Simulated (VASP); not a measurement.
Set up this calculation in VASP 6.6.1, as the native input.

```yaml
Task: single point
Functional: HSE06
Potentials_or_basis: VASP PAW PBE potentials, release 64 (Ru_pv, F)
Cutoff: 520 eV
k_mesh: 6 × 6 × 1
Occupations: fermi-dirac, width 0.02 eV
Spin: no spin polarisation
Dipole_correction: yes
Grid_for_exact_exchange_PRECFOCK: Normal
Further_INCAR_settings: ALGO = Normal; EDIFF = 1e-06; NBANDS = 21
Share_of_exact_exchange: 0.25
Screening_parameter: 0.2079 1/Å
```

The system is RuF2, a slab with vacuum.

```
CELL_PARAMETERS angstrom
3.23041 0.00000 0.00000
-1.61520 2.79762 0.00000
0.00000 0.00000 28.41758
ATOMIC_POSITIONS crystal
Ru 0.00000 0.00000 0.31671
F 0.33333 0.66667 0.35122
F 0.66667 0.33333 0.28219
```

These files were run (other wordings do the same):

POSCAR

```
RuF2
1.0
    3.2304097449      0.0000000000      0.0000000000
   -1.6152048725      2.7976169037      0.0000000000
    0.0000000000      0.0000000000     28.4175832864
Ru F
1 2
Direct
    0.0000000000      0.0000000000      0.3167053267
    0.3333333333      0.6666666667      0.3512228340
    0.6666666667      0.3333333333      0.2821878195
```

INCAR.step1

```
SYSTEM = RuF2
PREC     = Accurate       ! precision mode
ENCUT    = 520            ! plane-wave cutoff, eV
EDIFF    = 1E-5           ! SCF threshold, eV
ISMEAR   = -1             ! smearing method
SIGMA    = 0.02           ! smearing width, eV
LREAL    = .False.        ! projectors in reciprocal space
LASPH    = .True.         ! aspherical terms in the spheres
NELM     = 80             ! most SCF steps
ALGO     = Normal         ! electronic algorithm
ISIF     = 2              ! what is computed and relaxed
LWAVE    = .True.         ! write WAVECAR
LCHARG   = .False.        ! write CHGCAR
LDIPOL   = .True.       
IDIPOL   = 3            
DIPOL    = 0.5 0.5 0.317
GGA      = PE             ! functional
NBANDS   = 21             ! bands
```

INCAR.step2

```
SYSTEM = RuF2
PREC     = Accurate       ! precision mode
ENCUT    = 520            ! plane-wave cutoff, eV
EDIFF    = 1E-6           ! SCF threshold, eV
ISMEAR   = -1             ! smearing method
SIGMA    = 0.02           ! smearing width, eV
LREAL    = .False.        ! projectors in reciprocal space
LASPH    = .True.         ! aspherical terms in the spheres
NELM     = 80             ! most SCF steps
ALGO     = Normal         ! electronic algorithm
ISIF     = 2              ! what is computed and relaxed
LWAVE    = .False.        ! write WAVECAR
LCHARG   = .False.        ! write CHGCAR
LDIPOL   = .True.       
IDIPOL   = 3            
DIPOL    = 0.5 0.5 0.317
GGA      = PE             ! functional
LHFCALC  = .True.         ! exact exchange
HFSCREEN = 0.2079         ! screening, 1/A
PRECFOCK = Normal       
ISTART   = 1            
NBANDS   = 21             ! bands
```

KPOINTS

```
Automatic mesh
0
Gamma
  6 6 1
  0 0 0
```

Potentials or basis: VASP PAW PBE potentials, release 64 (Ru_pv, F).

Run with:

```bash
$ cat potpaw_PBE.64/Ru_pv/POTCAR potpaw_PBE.64/F/POTCAR > POTCAR
$ cp INCAR.step1 INCAR
$ mpirun -np 1 vasp_std > vasp.out
$ cp INCAR.step2 INCAR
$ mpirun -np 1 vasp_std > vasp.out
```

It gave:

```
Largest force          : 0.051 eV/Å
Band gap on the k mesh : 3.29 eV (least direct gap 3.63 eV)
```

Caveat: the PAW data sets were made with another functional, which shifts forces and pressure a little.

It took 30 min on 1 thread of Intel(R) Xeon(R) Processor (Emerald Rapids), with other jobs on the host, peak memory 0.52 GiB.
